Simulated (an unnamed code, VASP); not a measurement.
One calculation of GaN, two programs

```
Ga N
1.0
     0.00000    2.25350    2.25350
     2.25350    0.00000    2.25350
     2.25350    2.25350    0.00000
Ga N
1 1
Direct
  0.96672 0.96672 0.93915
  0.75000 0.75000 0.75000
```

Alike in both runs: task single point; functional PBEsol; k mesh 10 × 10 × 10; occupations gaussian, width 0.05 eV; no spin polarisation.

|  | VASP | unnamed code |
| --- | --- | --- |
| version | VASP 6.6.1 | unnamed code |
| potentials or method | VASP PAW PBE potentials, release 64 (Ga_d, N), cutoff 520 eV | scalar-relativistic, plane waves, PAW |
| valence electrons in the cell | 18 | 18 |

|  | VASP | unnamed code | unnamed code less VASP |
| --- | --- | --- | --- |
| gap on the k mesh at the Fermi level (eV) | 1.40 | 1.39 | -0.006 |
| least direct gap on the mesh (eV) | 1.40 | 1.39 | -0.006 |
| pressure (GPa) | 17.3 | 17.8 | +0.57 |
| traceless stress, the component that is largest in VASP (GPa) | 26.39 | 27.01 | +0.624 |
| rms of the force components (eV/Å) | 5.242 | 5.332 | +0.0898 |

VASP's potentials were made for PBE, not for PBEsol. Atom by atom the forces differ by 0.090 eV/Å (rms over components). With one functional, cell and mesh, what is left measures potentials, basis and numerics.
